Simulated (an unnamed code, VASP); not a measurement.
# One calculation of Cs4Au, two programs

INCAR

```
  PREC = Accurate
  ENCUT = 520
  EDIFF = 1E-6
  ISMEAR = 0
  SIGMA = 0.1
  LREAL = False
  LASPH = True
  NELM = 80
  ALGO = Normal
  ISIF = 2
  LWAVE = False
  LCHARG = False
  GGA = PE
  NBANDS = 32
```

File KPOINTS:

```
regular mesh
0
Gamma
  4 4 4
```

The input POSCAR:

```
Cs4Au
1.0
   -3.8657604600      3.8657604600      3.8657604600
    3.8657604600     -3.8657604600      3.8657604600
    3.8657604600      3.8657604600     -3.8657604600
Cs Au
4 1
Direct
    0.0000000000      0.0000000000      0.5000000000
    0.5000000000      0.0000000000      0.0000000000
    0.0000000000      0.5000000000      0.0000000000
    0.5000000000      0.5000000000      0.5000000000
    0.0000000000      0.0000000000      0.0000000000
```

Input for the unnamed code:

```yaml
crystal:
  lattice:
    - [-3.86576046, 3.86576046, 3.86576046]
    - [3.86576046, -3.86576046, 3.86576046]
    - [3.86576046, 3.86576046, -3.86576046]
  atoms:
    - { symbol: Cs, position: [0.0, 0.0, 0.5] }
    - { symbol: Cs, position: [0.5, 0.0, 0.0] }
    - { symbol: Cs, position: [0.0, 0.5, 0.0] }
    - { symbol: Cs, position: [0.5, 0.5, 0.5] }
    - { symbol: Au, position: [0.0, 0.0, 0.0] }
basis:
  ecutwfc: 420
kpoints:
  mp_grid: { grid: [4, 4, 4] }
hamiltonian:
  xc: pbe
scf:
  occupations: { method: gaussian, width: 0.1 }
  lower_state_search: "off"
output:
  forces: true
  stress: true
  eigenvalues: true
```

Change from the starting cell: species swapped into the Hg4Pt type (Im-3m, No. 229).

Alike in both runs: task single point; functional PBE; k mesh 4 × 4 × 4; occupations gaussian, width 0.1 eV; no spin polarisation.

```csv
,VASP,unnamed code
version,VASP 6.6.1,unnamed code
potentials or method,"VASP PAW PBE potentials, release 64 (Cs_sv, Au)","scalar-relativistic, plane waves, PAW"
plane-wave cutoff (eV),520,420
valence electrons in the cell,47,55
```

The unnamed code gave:

```
gap on the k mesh at the Fermi level (eV) : none
pressure (GPa)                            : 4.6
```

Problem. What did VASP give for the same quantities?

Solution. gap on the k mesh at the Fermi level (eV): none; pressure (GPa): 4.7.

A gap of «none» marks a metal or a gap that the smearing closes. VASP's potentials hold 47 valence electrons a cell and the unnamed code's 55, so a difference there can come from the potentials and not from the codes.

Neither program's run includes spin-orbit coupling.

How long it took:

|  | unnamed code | VASP |
| --- | --- | --- |
| wall time | 3.9 s | not given |
| run on | 1 thread | 1 core |
| processor | Arm Neoverse V1 | virtual AMD Turin |
| launch command | `dft run input.yaml --threads 1 --pin off --max-ram 2048MiB --backend cpu --events-out ev --progress --plain --runs-dir out` | `mpirun -np 1 vasp_std > vasp.out` |

Each time is that of a single run on a host shared with other jobs, which can slow it. A time includes anything else that the run computed. The unnamed code was a development build. These times show the scale of the cost.
